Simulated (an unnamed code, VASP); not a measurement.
GaSi20H9C23 in VASP and in the unnamed code

```
Si C H Ga
1.0
     6.16597    0.00000    0.00000
     0.00000    8.72000    0.00000
     0.00000    0.00000   21.66597
Si C H Ga
20 23 9 1
Direct
  0.00000 0.00000 0.11539
  0.75000 0.25000 0.18654
  0.25000 0.25000 0.18654
  0.50000 0.00000 0.11539
  0.50049 0.00427 0.25682
  0.25232 0.25300 0.33077
  0.74818 0.25364 0.33058
  0.00057 0.00473 0.25649
  0.99985 0.02743 0.38645
  0.50108 0.02648 0.38819
  0.00000 0.50000 0.11539
  0.75000 0.75000 0.18654
  0.25000 0.75000 0.18654
  0.50000 0.50000 0.11539
  0.50055 0.50252 0.25811
  0.25182 0.75139 0.32959
  0.75137 0.74973 0.33087
  0.99903 0.50432 0.25637
  0.99487 0.52687 0.38718
  0.50715 0.50507 0.40173
  0.00000 0.37500 0.18654
  0.50000 0.37500 0.18654
  0.75000 0.12500 0.11539
  0.25000 0.12500 0.11539
  0.49952 0.37736 0.32981
  0.00090 0.37469 0.32832
  0.25065 0.12825 0.25807
  0.75035 0.12839 0.25809
  0.75106 0.12456 0.39883
  0.24980 0.12346 0.39915
  0.00000 0.87500 0.18654
  0.50000 0.87500 0.18654
  0.75000 0.62500 0.11539
  0.25000 0.62500 0.11539
  0.50130 0.87318 0.32918
  0.00130 0.87313 0.32801
  0.25014 0.62653 0.25844
  0.74921 0.62752 0.25787
  0.75131 0.62672 0.39987
  0.25046 0.62475 0.40059
  0.50309 0.40391 0.47853
  0.03144 0.63567 0.54668
  0.45626 0.87236 0.50671
  0.64064 0.32437 0.48190
  0.52012 0.48967 0.51569
  0.35387 0.33750 0.48518
  0.89089 0.71247 0.55012
  0.10939 0.62913 0.59217
  0.97129 0.52183 0.53362
  0.53367 0.84096 0.55067
  0.58880 0.86984 0.47226
  0.38993 0.98828 0.51185
  0.23482 0.71739 0.48505
```

Alike in both runs: task single point; functional PBEsol; k mesh 3 × 2 × 1; occupations gaussian, width 0.03 eV; no spin polarisation.

```csv
,VASP,unnamed code
version,VASP 6.6.1,unnamed code
potentials or method,"VASP PAW PBE potentials, release 64 (Si, C, H, Ga_d)","scalar-relativistic, plane waves, PAW"
plane-wave cutoff (eV),520,420
valence electrons in the cell,194,194
```

|  | VASP | unnamed code | unnamed code less VASP |
| --- | --- | --- | --- |
| rms of the force components (eV/Å) | 0.641 | 0.646 | +0.0047 |

VASP's potentials were made for PBE, not for PBEsol.

Time and hardware:

- unnamed code: 2.3 s of wall time on 1 NVIDIA H100 GPU, with 4 threads of an AMD EPYC 7R13 (Zen 3).

Each time is that of a single run on a shared host, so it is rough. A run may also have computed things that aren't shown. The unnamed code was a development build. These times show the scale of the cost.
